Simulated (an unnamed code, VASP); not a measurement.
# SiC in VASP and in the unnamed code

INCAR

```
PREC = Accurate
ENCUT = 520
EDIFF = 1E-6
ISMEAR = 0
SIGMA = 0.05
LREAL = False
LASPH = True
NELM = 80
ALGO = Normal
ISIF = 2
LWAVE = False
LCHARG = False
GGA = CA
NBANDS = 16
```

KPOINTS

```
regular mesh
0
Gamma
  12 12 6
```

Contents of POSCAR:

```
SiC
1.0
    3.1125233865      0.0000000000      0.0000000000
   -1.5562616933      2.6955243226      0.0000000000
    0.0000000000      0.0000000000      4.8362388379
Si C
2 2
Direct
    0.3333333333      0.6666666667      0.0046041256
    0.6666666667      0.3333333333      0.5046041256
    0.3333333333      0.6666666667      0.3803958744
    0.6666666667      0.3333333333      0.8803958744
```

Input for the unnamed code:

```yaml
crystal:
  lattice:
    - [3.1125233865, 0.0, 0.0]
    - [-1.5562616933, 2.6955243226, 0.0]
    - [0.0, 0.0, 4.8362388379]
  atoms:
    - { symbol: Si, position: [0.3333333333, 0.6666666667, 0.0046041256] }
    - { symbol: Si, position: [0.6666666667, 0.3333333333, 0.5046041256] }
    - { symbol: C, position: [0.3333333333, 0.6666666667, 0.3803958744] }
    - { symbol: C, position: [0.6666666667, 0.3333333333, 0.8803958744] }
basis:
  ecutwfc: 520.0
kpoints:
  mp_grid: { grid: [12, 12, 6] }
hamiltonian:
  xc: lda
  pseudopotentials: { kind: paw, paw: { folder: soft_1 } }
scf:
  occupations: { method: gaussian, width: 0.05 }
output:
  forces: true
  stress: true
  eigenvalues: true
```

Alike in both runs: task single point; functional LDA; k mesh 12 × 12 × 6; occupations gaussian, width 0.05 eV; no spin polarisation.

|  | VASP | unnamed code |
| --- | --- | --- |
| version | VASP 6.6.1 | unnamed code |
| potentials or method | VASP PAW LDA potentials, release 64 (Si, C), cutoff 520 eV | scalar-relativistic, plane waves, PAW |
| valence electrons in the cell | 16 | 16 |

```csv
,VASP,unnamed code,unnamed code less VASP
gap on the k mesh at the Fermi level (eV),2.21,2.23,+0.016
least direct gap on the mesh (eV),3.38,3.40,+0.013
pressure (GPa),1.2,0.8,-0.40
"traceless stress, the component that is largest in VASP (GPa)",22.02,21.91,-0.106
rms of the force components (eV/Å),0.422,0.421,-0.0009
```

LDA's correlation is that of Perdew and Zunger in VASP and of Perdew and Wang (1992) in the unnamed code. Atom by atom the forces differ by 0.001 eV/Å (rms over components).

Cost of the runs:

- unnamed code: 9.5 s of wall time on 1 thread of an Arm Neoverse N1, started by `dft run input.yaml --threads 1 --pin off --max-ram 2048MiB --backend cpu --events-out ev --progress --plain --runs-dir out`.

Each run was timed once on a shared host, so it is rough. A run may also have computed things that aren't shown. The unnamed code was a development build.
